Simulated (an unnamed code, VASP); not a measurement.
One calculation of EuHg2, two programs

```
Eu Hg
1.0
     5.25191    0.00000    0.00000
    -2.62595    4.54829    0.00000
     0.00000    0.00000    3.91515
Eu Hg
1 2
Direct
  0.00000 0.00000 0.00000
  0.33333 0.66667 0.50000
  0.66667 0.33333 0.50000
```

Change from the starting cell: volume scaled by 1.18, LAPW.

Alike in both runs: task single point; functional LDA; k mesh 6 × 6 × 7; occupations fermi-dirac, width 0.05 eV; collinear spin.

|  | VASP | unnamed code |
| --- | --- | --- |
| version | VASP 6.6.1 | unnamed code |
| potentials or method | VASP PAW PBE potentials, release 64 (Eu, Hg), cutoff 520 eV | all-electron LAPW, scalar-relativistic |

The unnamed code gave:

* pressure (GPa): -7.6
* traceless stress, the component that is largest in VASP (GPa): 2.23
* net moment per atom (μB): 2.39
* size of the moment on the site where the two differ most (μB): 6.94

**Question.** Estimate VASP's values.

**Answer.** Pressure (GPa): -7.7; traceless stress, the component that is largest in VASP (GPa): 2.10; net moment per atom (μB): 2.37; size of the moment on the site where the two differ most (μB): 6.65.

VASP's potentials were made for PBE, not for LDA. LDA's correlation is that of Perdew and Zunger in VASP and of Perdew and Wang (1992) in the unnamed code. Site moments also hang on the region over which each program counts them. The unnamed code ran all-electron here, and VASP with PAW potentials.

Neither program's run includes spin-orbit coupling.

How long it took:

- unnamed code: 34 s of wall time on 2 threads of an Arm Neoverse V2, started by `dft run input.yaml --threads 2 --pin off --max-ram 6144MiB --backend cpu --events-out ev --progress --plain --runs-dir out`.

Each run was timed once on a host shared with other jobs, which can slow it. A run may also have computed things that aren't shown. The unnamed code was a development build.
